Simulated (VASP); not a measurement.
Fe3Co:

```
CELL_PARAMETERS angstrom
4.02358 0.00000 0.00000
0.00000 4.02358 0.00000
0.00000 0.00000 2.82771
ATOMIC_POSITIONS crystal
Fe 0.50000 0.50000 0.00000
Fe 0.50000 0.00000 0.50000
Fe 0.00000 0.50000 0.50000
Co 0.00000 0.00000 0.00000
```

Base run:

- Program: VASP 6.6.1
- Functional: r2SCAN
- Potentials or basis: VASP PAW PBE potentials, release 64 (Fe, Co)
- Cutoff: 520 eV
- k mesh: 5 × 5 × 7
- Occupations: gaussian, width 0.05 eV
- Spin: collinear spin, ferromagnetic start
- Starting moments: [2.96, 3.16, 3.16, 2.11] μB

Its results: pressure 0.1 GPa; net moment 9.78 μB per cell; site moments Fe +2.61, +2.80 (each value once); Co +1.82 μB.

Problem. The run is repeated on the same cell with these changes: k mesh from 5 × 5 × 7 to 2 × 2 × 2; occupations from gaussian, width 0.05 eV to gaussian, width 0.1 eV. What comes out?

Solution. Pressure 10.1 GPa; net moment 9.75 μB per cell; site moments Fe +2.72, +2.88 (each value once); Co +1.70 μB.

Caveats: some runs use coarse meshes; the PAW data sets were made with another functional, which shifts forces and pressure a little.

Timing: of two timed runs behind this (r2SCAN single point; inputs of 4 atoms), the shorter needed 3.2 min of wall time and the longer 6.9 min, on one MPI rank of Intel Xeon 8259CL. Launch command: `mpirun -np 1 vasp_std > vasp.out`. The hosts were shared with other jobs, which can slow a run.
